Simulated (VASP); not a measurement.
Here is a VASP 6.6.1 calculation.

File INCAR:

```
ALGO = Normal
EDIFF = 1E-6
ENCUT = 500
GGA = PE
GGA_COMPAT = False
ISIF = 2
ISMEAR = 0
LASPH = True
LCHARG = True
LELF = True
LREAL = False
LVHAR = True
LWAVE = False
NBANDS = 14
NELM = 120
PREC = Accurate
SIGMA = 0.1
```

The input KPOINTS:

```
k-points
0
Gamma
  6 6 6
```

The input POSCAR:

```
AlPt
1.0
    0.0000000000      2.5670523497      2.5670523497
    2.5670523497      0.0000000000      2.5670523497
    2.5670523497      2.5670523497      0.0000000000
Al Pt
1 1
Direct
    0.5000000000      0.5000000000      0.5000000000
    0.0000000000      0.0000000000      0.0000000000
```

Potentials or basis: VASP PAW PBE potentials, release 64 (Al, Pt).

Command:

```console
$ cat potpaw_PBE.64/Al/POTCAR potpaw_PBE.64/Pt/POTCAR > POTCAR
$ mpirun -np 1 vasp_std > vasp.out
```

**Question.** Estimate the band gap on the k mesh.

**Answer.** Zero (an odd number of electrons rules out a gap without spin polarisation).

**Question.** Predict the pressure.

**Answer.** -0.3 GPa.

Caveat: spin-orbit coupling is left out, which moves the levels of the heavy elements.

Run time: the PBE single point behind this (2 atoms in its input) took 17 s (wall time) on one MPI rank of Intel Xeon 8259CL. The host was shared, so the time is rough.
